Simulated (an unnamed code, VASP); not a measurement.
**Two plane-wave programs on Sb**

```
Sb
1.0
    -1.80391    1.80391    1.80391
     1.80391   -1.80391    1.80391
     1.80391    1.80391   -1.80391
Sb
1
Cartesian
  0.0000 0.0000 0.0000
```

Alike in both runs: task single point; functional LDA; k mesh 13 × 13 × 13; occupations fermi-dirac, width 0.1 eV; no spin polarisation.

|  | VASP | unnamed code |
| --- | --- | --- |
| version | VASP 6.6.1 | unnamed code |
| potentials or method | VASP PAW LDA potentials, release 64 (Sb), cutoff 520 eV | plane waves (420 eV) with PAW, scalar-relativistic |
| valence electrons in the cell | 5 | 15 |

```tsv
	VASP	unnamed code	unnamed code less VASP
pressure (GPa)	7.0	6.8	-0.28
```

LDA's correlation is that of Perdew and Zunger in VASP and of Perdew and Wang (1992) in the unnamed code. VASP's potentials hold 5 valence electrons a cell and the unnamed code's 15, so a difference there can come from the potentials and not from the codes.

Neither program's run includes spin-orbit coupling.

Cost of the runs:

|  | VASP | unnamed code |
| --- | --- | --- |
| wall time | not given | 1.3 s |
| run on | 1 core | 2 threads |
| processor | Intel Xeon 6975P-C (Granite Rapids) | Arm Neoverse V1 |
| launch command | `mpirun -np 1 vasp_std > vasp.out` | `dft run input.yaml --threads 2 --pin off --max-ram 5120MiB --backend cpu --events-out ev --progress --plain --runs-dir out` |

Each run was timed once on a shared host, so it is rough. A time includes anything else that the run computed. The unnamed code was a development build.
